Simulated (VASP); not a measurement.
# SiS2 (P-3m1) in VASP: a series of runs, part 2 of 2

VASP 6.6.1. Earlier steps stand in the parts before.

## 4. Single point, PBE

This run uses another cell than the first one, of 18.31 Å³/atom, 1.111 times its volume.

INCAR

```
SYSTEM = SiS2
ALGO = Normal
EDIFF = 1E-6
ENCUT = 500
GGA = PE
GGA_COMPAT = .False.
ISIF = 2
ISMEAR = 0
LASPH = .True.
LCHARG = .False.
LREAL = .False.
LWAVE = .False.
NBANDS = 15
NELM = 120
PREC = Accurate
SIGMA = 0.01
```

KPOINTS

```
k-points
0
Gamma
  6 6 2
  0 0 0
```

POSCAR

```
SiS2
1.0
    3.2811377183      0.0000000000      0.0000000000
   -1.6405688592      2.8415486174      0.0000000000
    0.0000000000      0.0000000000      5.8925371464
Si S
1 2
Direct
    0.0000000000      0.0000000000      0.0000000000
    0.3333333333      0.6666666667      0.2228893838
    0.6666666667      0.3333333333      0.7771106162
```

The run is started by

```
> cat potpaw_PBE.64/Si/POTCAR potpaw_PBE.64/S/POTCAR > POTCAR
> mpirun -np 1 vasp_std > vasp.out
```

It took 13 s on 1 thread of Intel Xeon 8259CL, shared host; peak memory 0.16 GiB.

Results (log left out):

| Quantity | Value |
| --- | --- |
| Free energy | -15.2750 eV |
| Pressure | 2.3 GPa |
| Largest force | 0.109 eV/Å |
| Band gap on the k mesh | 1.40 eV, indirect (least direct gap 1.96 eV) |

Forces in eV/Å, atoms in the order of the input:
```
Si   0.000  0.000  0.000
S    0.000  0.000  0.109
S    0.000  0.000 -0.109
```

Stress tensor (GPa, compression positive):
```
2.15 0.00 0.00
0.00 2.15 0.00
0.00 0.00 2.65
```

Levels at points of the mesh, in eV from the valence-band top:
| k point | band 6 | band 7 | band 8 | band 9 | band 10 | band 11 |
| --- | --- | --- | --- | --- | --- | --- |
| (0.00, 0.00, 0.00) | -0.40 | -0.40 | -0.16 | 3.84 | 4.56 | 5.30 |
| (0.50, 0.00, 0.00) | -2.97 | -1.25 | -0.56 | 1.40 | 5.02 | 5.59 |
| (0.00, 0.00, 0.50) | -0.47 | -0.42 | -0.42 | 4.31 | 4.60 | 5.15 |
| (0.50, 0.00, 0.50) | -2.25 | -1.10 | -0.71 | 1.50 | 5.19 | 5.22 |

Caveat: the k points lie up to 0.53 Å⁻¹ apart; this functional lacks dispersion, which binds the layers, so the pressure and a relaxed spacing across them are unreliable.

## 5. Single point, PBE (volume changed by +5%)

INCAR

```
SYSTEM = SiS2
PREC     = Accurate       ! precision mode
ENCUT    = 500            ! plane-wave cutoff, eV
EDIFF    = 1E-6           ! SCF threshold, eV
ISMEAR   = 0              ! smearing method
SIGMA    = 0.01           ! smearing width, eV
LREAL    = .FALSE.        ! projectors in reciprocal space
LASPH    = .TRUE.         ! aspherical terms in the spheres
NELM     = 120            ! most SCF steps
ALGO     = Normal         ! electronic algorithm
ISIF     = 2              ! what is computed and relaxed
LWAVE    = .FALSE.        ! write WAVECAR
LCHARG   = .TRUE.         ! write CHGCAR
GGA      = PE             ! functional
LELF     = .TRUE.         ! ELF
LVHAR    = .TRUE.       
NBANDS   = 15             ! bands
GGA_COMPAT= .FALSE.
```

KPOINTS

```
regular mesh
0
G
  6 6 2
  0 0 0
```

POSCAR

```
SiS2
1.0
    3.3349364231      0.0000000000      0.0000000000
   -1.6674682116      2.8881396624      0.0000000000
    0.0000000000      0.0000000000      5.9891532880
Si S
1 2
Direct
    0.0000000000      0.0000000000      0.0000000000
    0.3333333333      0.6666666667      0.2228893838
    0.6666666667      0.3333333333      0.7771106162
```

The run is started by

```
> cat potpaw_PBE.64/Si/POTCAR potpaw_PBE.64/S/POTCAR > POTCAR
> mpirun -np 1 vasp_std > vasp.out
```

It took 14 s on 1 thread of Intel Xeon 8259CL, shared host; peak memory 0.16 GiB.

Results (log left out):

| Quantity | Value |
| --- | --- |
| Free energy | -15.2744 eV |
| Pressure | -2.3 GPa |
| Largest force | 0.382 eV/Å |
| Band gap on the k mesh | 1.38 eV, indirect (least direct gap 1.90 eV) |

Forces on the atoms (eV/Å):
```
Si   0.000  0.000  0.000
S    0.000  0.000 -0.382
S    0.000  0.000  0.382
```

Stress tensor (GPa, compression positive):
```
-2.64  0.00  0.00
 0.00 -2.64  0.00
 0.00  0.00 -1.49
```

Levels at points of the mesh, in eV from the valence-band top:
| k point | band 4 | band 5 | band 6 | band 7 | band 8 | band 9 | band 10 | band 11 | band 12 | band 13 |
| --- | --- | --- | --- | --- | --- | --- | --- | --- | --- | --- |
| (0.00, 0.00, 0.00) | -0.46 | -0.46 | -0.39 | -0.39 | -0.16 | 3.38 | 4.41 | 5.17 | 5.17 | 7.38 |
| (0.50, 0.00, 0.00) | -5.42 | -2.90 | -2.82 | -1.13 | -0.52 | 1.38 | 4.94 | 5.66 | 6.58 | 7.91 |
| (0.00, 0.00, 0.50) | -1.84 | -0.42 | -0.42 | -0.42 | -0.42 | 3.93 | 4.43 | 5.04 | 5.04 | 8.34 |
| (0.50, 0.00, 0.50) | -5.64 | -2.85 | -2.18 | -1.00 | -0.65 | 1.42 | 5.21 | 5.34 | 5.73 | 7.09 |

Caveat: the k points lie up to 0.52 Å⁻¹ apart; the cell differs from its parent crystal (volume changed by +5%); this functional lacks dispersion, which binds the layers, so the pressure and a relaxed spacing across them are unreliable. A k mesh can miss the band edges.

## 6. Single point, PBE (volume changed by +10%)

INCAR

```
SYSTEM = SiS2
PREC = Accurate
ENCUT = 500
EDIFF = 1E-6
ISMEAR = 0
SIGMA = 0.01
LREAL = .False.
LASPH = .True.
NELM = 120
ALGO = Normal
ISIF = 2
LWAVE = .False.
LCHARG = .False.
GGA = PE
NBANDS = 15
GGA_COMPAT = .False.
```

KPOINTS

```
Automatic mesh
0
Gamma
  6 6 2
  0 0 0
```

POSCAR

```
SiS2
1.0
    3.3870532227      0.0000000000      0.0000000000
   -1.6935266114      2.9332741348      0.0000000000
    0.0000000000      0.0000000000      6.0827489258
Si S
1 2
Direct
    0.0000000000      0.0000000000      0.0000000000
    0.3333333333      0.6666666667      0.2228893838
    0.6666666667      0.3333333333      0.7771106162
```

Potentials or basis: VASP PAW PBE potentials, release 64 (Si, S).

The run is started by

```
> cat potpaw_PBE.64/Si/POTCAR potpaw_PBE.64/S/POTCAR > POTCAR
> mpirun -np 1 vasp_std > vasp.out
```

OUTCAR:

```text
SYSTEM = SiS2
   PREC = Accurate
   ENCUT = 500
   EDIFF = 1E-6
   ISMEAR = 0
   LREAL = .False.
   LASPH = .True.
   NELM = 120
   ISIF = 2
   GGA = PE

 ion  position               nearest neighbor table
   1  0.000  0.000  0.000-   2 2.38   3 2.38   3 2.38   2 2.38   3 2.38   2 2.38
   2  0.333  0.667  0.223-   1 2.38   1 2.38   1 2.38
   3  0.667  0.333  0.777-   1 2.38   1 2.38   1 2.38

  LATTYP: Found a hexagonal cell.
 ALAT       =     3.3870532227
 C/A-ratio  =     1.7958822982

  Lattice vectors:

 A1 = (   3.3870532227,   0.0000000000,   0.0000000000)
 A2 = (  -1.6935266114,   2.9332741348,   0.0000000000)
 A3 = (   0.0000000000,   0.0000000000,   6.0827489258)

Analysis of symmetry for initial positions (statically):
=====================================================================
 Subroutine PRICEL returns:
 Original cell was already a primitive cell.

 Routine SETGRP: Setting up the symmetry group for a
 hexagonal supercell.

 Subroutine GETGRP returns: Found 12 space group operations
 (whereof 12 operations were pure point group operations)
 out of a pool of 24 trial point group operations.

[... 170 lines left out ...]
      8       3.7636      2.00000
      9       6.9021      0.00000
     10       8.1799      0.00000
     11       8.9719      0.00000
     12       8.9719      0.00000
     13      11.3662      0.00000
     14      12.4691      0.00000
[... 221 lines left out ...]
      2      -7.6118      2.00000
      3      -3.7765      2.00000
      4      -0.6258      2.00000
      5      -0.6258      2.00000
      6      -0.1106      2.00000
      7       3.2671      2.00000
      8       3.2671      2.00000
      9       7.1608      0.00000
     10       9.7090      0.00000
     11       9.7090      0.00000
     12      10.9406      0.00000
     13      13.2981      0.00000
     14      13.5261      0.00000
     15      13.5261      0.00000

------------------------ aborting loop because EDIFF is reached ----------------------------------------

  FORCE on cell =-STRESS in cart. coord.  units (eV):
  Direction    XX          YY          ZZ          XY          YZ          ZX
  --------------------------------------------------------------------------------------
  -------------------------------------------------------------------------------------
  Total       -2.3794984     -2.3794984     -1.7656360      0.0000000      0.0000000      0.0000000
  in kB      -63.0843218    -63.0843218    -46.8098452      0.0000000      0.0000000      0.0000000
  external PRESSURE =     -57.6594963 kB  Pullay stress =       0.0000000 kB

 VOLUME and BASIS-vectors are now :
 -----------------------------------------------------------------------------
  energy-cutoff  :      500.00
  volume of cell :       60.43
      direct lattice vectors                 reciprocal lattice vectors
     3.387053223  0.000000000  0.000000000     0.295241891  0.170457986  0.000000000
    -1.693526611  2.933274135  0.000000000     0.000000000  0.340915971  0.000000000
     0.000000000  0.000000000  6.082748926     0.000000000  0.000000000  0.164399355

 POSITION                                       TOTAL-FORCE (eV/Angst)
 -----------------------------------------------------------------------------------
      0.00000      0.00000      0.00000         0.000000      0.000000      0.000000
     -0.00000      1.95552      1.35578        -0.000000      0.000000     -0.787280
      1.69353      0.97776      4.72697        -0.000000     -0.000000      0.787280
 -----------------------------------------------------------------------------------
    total drift:                                0.000000     -0.000000     -0.000000

  FREE ENERGIE OF THE ION-ELECTRON SYSTEM (eV)
  ---------------------------------------------------
  free  energy   TOTEN  =       -15.2050036104 eV

  energy  without entropy=      -15.2050036104  energy(sigma->0) =      -15.20500361
```

stdout:

```text
POSCAR found type information on POSCAR SiS
 POSCAR found :  2 types and       3 ions
 scaLAPACK will be used
 LDA part: xc-table for (Slater+PW92), standard interpolation
 POSCAR, INCAR and KPOINTS ok, starting setup
 FFT: planning ... GRIDC
 FFT: planning ... GRID_SOFT
 FFT: planning ... GRID
 WAVECAR not read
 entering main loop
```

Wall time 15 s (1 thread of Intel Xeon 8259CL, shared host); peak memory 0.18 GiB.

What came out:

```
Free energy            : -15.2050 eV
Pressure               : -5.8 GPa
Largest force          : 0.787 eV/Å
Band gap on the k mesh : 1.34 eV, indirect (least direct gap 1.83 eV)
```

Forces on the atoms (eV/Å):
```
Si   0.000  0.000  0.000
S    0.000  0.000 -0.787
S    0.000  0.000  0.787
```

Stress tensor (GPa, compression positive):
```
-6.31  0.00  0.00
 0.00 -6.31  0.00
 0.00  0.00 -4.68
```

Levels at points of the mesh, in eV from the valence-band top:
| k point | band 5 | band 6 | band 7 | band 8 | band 9 | band 10 | band 11 | band 12 |
| --- | --- | --- | --- | --- | --- | --- | --- | --- |
| (0.00, 0.00, 0.00) | -0.41 | -0.39 | -0.39 | -0.16 | 2.98 | 4.26 | 5.05 | 5.05 |
| (0.50, 0.00, 0.00) | -2.75 | -2.68 | -1.03 | -0.48 | 1.35 | 4.85 | 5.72 | 6.41 |
| (0.00, 0.00, 0.50) | -0.41 | -0.41 | -0.37 | -0.37 | 3.57 | 4.27 | 4.93 | 4.93 |
| (0.50, 0.00, 0.50) | -2.70 | -2.10 | -0.90 | -0.60 | 1.34 | 5.18 | 5.47 | 5.68 |

Caveat: the k points lie up to 0.52 Å⁻¹ apart; the cell differs from its parent crystal (volume changed by +10%); this functional lacks dispersion, which binds the layers, so the pressure and a relaxed spacing across them are unreliable. A k mesh can miss the band edges.

## 7. The runs side by side

| cell | gap on the mesh (eV) | pressure (GPa) | largest force (eV/Å) |
| --- | --- | --- | --- |
| a = 3.168, b = 3.168, c = 5.689 Å, angles 90.0, 90.0, 120.0°, 3 atoms | 1.38 | 16.0 | 1.43 |
| a = 3.226, b = 3.226, c = 5.793 Å, angles 90.0, 90.0, 120.0°, 3 atoms | 1.40 | 8.2 | 0.71 |
| a = 3.281, b = 3.281, c = 5.893 Å, angles 90.0, 90.0, 120.0°, 3 atoms | 1.40 | 2.3 | 0.11 |
| a = 3.335, b = 3.335, c = 5.989 Å, angles 90.0, 90.0, 120.0°, 3 atoms | 1.38 | -2.3 | 0.38 |
| a = 3.387, b = 3.387, c = 6.083 Å, angles 90.0, 90.0, 120.0°, 3 atoms | 1.34 | -5.8 | 0.79 |

Alike in all rows: task single point; level PBE; potentials or basis VASP PAW PBE potentials, release 64 (Si, S); no spin polarisation; k mesh 6 × 6 × 2; cutoff (eV) 500; smearing gaussian 0.01 eV.

Caveats: all runs use coarse meshes; this functional lacks dispersion, which binds the layers, so the pressure and a relaxed spacing across them are unreliable; forces of over 1 eV/Å act on the atoms, so gaps and moduli don't describe the material at rest (some runs).

Total energies depend on the potentials used, so only differences within one code and one set of settings carry meaning.
